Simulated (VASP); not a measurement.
A run of VASP 6.6.1:

The input POSCAR:

```
LiH
1.0
    2.5016587116      0.0000000000      0.0000000000
    0.0000000000      2.5016587116      0.0000000000
    0.0000000000      0.0000000000      2.5016587116
Li H
1 1
Direct
    0.0000000000      0.0000000000      0.0000000000
    0.5000000000      0.5000000000      0.5000000000
```

INCAR.step1

```
  PREC = Accurate
  ENCUT = 500
  EDIFF = 1E-8
  ISMEAR = 0
  SIGMA = 0.01
  LREAL = False
  LASPH = True
  NELM = 60
  ALGO = Normal
  LWAVE = True
  LCHARG = False
  GGA = PE
```

INCAR.step2

```
  PREC = Accurate
  ENCUT = 500
  EDIFF = 1E-8
  ISMEAR = 0
  SIGMA = 0.01
  LREAL = False
  LASPH = True
  NELM = 1
  ALGO = Exact
  LWAVE = True
  LCHARG = False
  GGA = PE
  NBANDS = 59
  LOPTICS = True
  ISTART = 1
```

INCAR.step3

```
  PREC = Accurate
  ENCUT = 500
  EDIFF = 1E-8
  ISMEAR = 0
  SIGMA = 0.01
  LREAL = False
  LASPH = True
  ALGO = EVGW0
  LWAVE = False
  LCHARG = False
  GGA = PE
  NELMGW = 1
  NBANDS = 59
  ENCUTGW = 140.0
  NOMEGA = 96
  PRECFOCK = Fast
  ISTART = 1
  NBANDSGW = 9
  OMEGAMAX = 20
```

Contents of KPOINTS:

```
regular mesh
0
Gamma
  6 6 6
```

Potentials or basis: VASP PAW PBE potentials, release 64 (Li_GW, H_GW).

Launch:

```sh
$ cat potpaw_PBE.64/Li_GW/POTCAR potpaw_PBE.64/H_GW/POTCAR > POTCAR
$ cp INCAR.step1 INCAR
$ mpirun -np 1 vasp_std > vasp.out
$ cp INCAR.step2 INCAR
$ mpirun -np 1 vasp_std > vasp.out
$ cp INCAR.step3 INCAR
$ mpirun -np 1 vasp_std > vasp.out
```

Hardware: 1 thread of Intel Xeon 8259CL (shared host).

Q: Estimate the wall time of this run.

A: Run time: 2.8 min on 1 thread of Intel Xeon 8259CL (shared host), peak memory 0.27 GiB. Counts: k points 20.
